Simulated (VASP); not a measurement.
Zn2N:

```
Zn N
1.0
     0.00000    2.57919    2.57919
     2.57919    0.00000    2.57919
     2.57919    2.57919    0.00000
Zn N
2 1
Direct
  0.25000 0.25000 0.25000
  0.75000 0.75000 0.75000
  0.00000 0.00000 0.00000
```

The cell was generated, and may not be a known phase.

| Quantity | Value |
| --- | --- |
| Program | VASP 6.6.1 |
| Task | relaxation of cell and atoms |
| Functional | PBE |
| Potentials or basis | VASP PAW PBE potentials, release 64 (Zn, N) |
| Cutoff | 600 eV |
| k mesh | 6 × 6 × 6 |
| Occupations | gaussian, width 0.1 eV |
| Spin | no spin polarisation |

At the start: pressure 15.1 GPa; volume 11.44 Å³/atom.

Problem. How do energy, volume and symmetry change on relaxing?

Solution. Over 3 steps the energy falls by 55.9 meV/atom and the volume is 12.76 Å³/atom (+11.5 %); space group Fm-3m (No. 225, to 0.1 Å) before and after.

Step by step:
| step | energy change (eV) | largest force (eV/Å) | pressure (GPa) | volume (Å³) |
| --- | --- | --- | --- | --- |
| 1 | 0.0000 | 0.0000 | 15.05 | 34.31 |
| 2 | -0.1464 | 0.0000 | -4.00 | 39.93 |
| 3 | -0.1677 | 0.0000 | 0.10 | 38.27 |

Final structure:
```yaml
crystal:
  lattice:
    - [0.00000, 2.67464, 2.67464]
    - [2.67464, 0.00000, 2.67464]
    - [2.67464, 2.67464, 0.00000]
  atoms:
    - { symbol: Zn, position: [0.25000, 0.25000, 0.25000] }
    - { symbol: Zn, position: [0.75000, 0.75000, 0.75000] }
    - { symbol: N, position: [0.00000, 0.00000, 0.00000] }
```

The PBE cell relaxation behind this (3 atoms in its input) took 68 s on one MPI rank of Intel Xeon Platinum 8259CL (Skylake/Cascade Lake). Command: `mpirun -np 1 vasp_std > vasp.out`. The host was shared, so the time is rough.
